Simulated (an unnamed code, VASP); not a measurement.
**TiC in VASP and in the unnamed code**

File INCAR:

```
  ALGO = Normal
  EDIFF = 1E-6
  ENCUT = 520
  GGA = PE
  ISIF = 2
  ISMEAR = 0
  LASPH = T
  LCHARG = F
  LREAL = F
  LWAVE = F
  NBANDS = 42
  NELM = 100
  PREC = Accurate
  SIGMA = 0.15
```

Contents of KPOINTS:

```
k-points
0
Gamma
  14 14 14
```

POSCAR

```
TiC
1.0
    4.3329230482      0.0000000000      0.0000000000
    0.0000000000     -4.3329230482      0.0000000000
    0.0000000000      0.0000000000     -4.3329230482
Ti C
4 4
Direct
    0.0000000000      1.0000000000      1.0000000000
    0.5000000000      0.5000000000      1.0000000000
    0.5000000000      1.0000000000      0.5000000000
    0.0000000000      0.5000000000      0.5000000000
    0.5000000000      0.0000000000     -0.0369265732
    0.0000000000      0.5000000000      0.0000000000
    0.0000000000      0.0000000000      0.5000000000
    0.5000000000      0.5000000000      0.5000000000
```

Input for the unnamed code:

```yaml
crystal:
  lattice:
    - [4.3329230482, 0.0, 0.0]
    - [0.0, -4.3329230482, 0.0]
    - [0.0, 0.0, -4.3329230482]
  atoms:
    - { symbol: Ti, position: [0.0, 1.0, 1.0] }
    - { symbol: Ti, position: [0.5, 0.5, 1.0] }
    - { symbol: Ti, position: [0.5, 1.0, 0.5] }
    - { symbol: Ti, position: [0.0, 0.5, 0.5] }
    - { symbol: C, position: [0.5, 0.0, -0.0369265732] }
    - { symbol: C, position: [0.0, 0.5, 0.0] }
    - { symbol: C, position: [0.0, 0.0, 0.5] }
    - { symbol: C, position: [0.5, 0.5, 0.5] }
basis:
  ecutwfc: 420
kpoints:
  mp_grid: { grid: [14, 14, 14] }
hamiltonian:
  xc: pbe
scf:
  occupations: { method: gaussian, width: 0.15 }
output:
  forces: true
  stress: true
  eigenvalues: true
```

Alike in both runs: task single point; functional PBE; k mesh 14 × 14 × 14; occupations gaussian, width 0.15 eV; no spin polarisation.

|  | VASP | unnamed code |
| --- | --- | --- |
| version | VASP 6.6.1 | unnamed code |
| potentials or method | VASP PAW PBE potentials, release 64 (Ti_sv, C) | scalar-relativistic, plane waves, PAW |
| plane-wave cutoff (eV) | 520 | 420 |
| valence electrons in the cell | 64 | 64 |

VASP gave:

* gap on the k mesh at the Fermi level (eV): none
* pressure (GPa): 1.0
* traceless stress, the component that is largest in VASP (GPa): 1.09
* rms of the force components (eV/Å): 0.457

Question: Which values does the unnamed code return?

Answer: gap on the k mesh at the Fermi level (eV): none; pressure (GPa): 0.8; traceless stress, the component that is largest in VASP (GPa): 1.08; rms of the force components (eV/Å): 0.455.

Atom by atom the forces differ by 0.004 eV/Å (rms over components). A gap of «none» marks a metal or a gap that the smearing closes.

Run times:

|  | VASP | unnamed code |
| --- | --- | --- |
| wall time | not given | 32 s |
| run on | 1 core | 1 thread |
| processor | Intel Xeon Platinum 8488C (Sapphire Rapids) | Intel Xeon 6975P-C (Granite Rapids) |
| launch command | `mpirun -np 1 vasp_std > vasp.out` | `dft run input.yaml --threads 1 --pin off --max-ram 2560MiB --backend cpu --events-out ev --progress --plain --runs-dir out` |

Each run was timed once on a host shared with other jobs, which can slow it. A time includes anything else that the run computed. The unnamed code was a development build. These times show the scale of the cost.
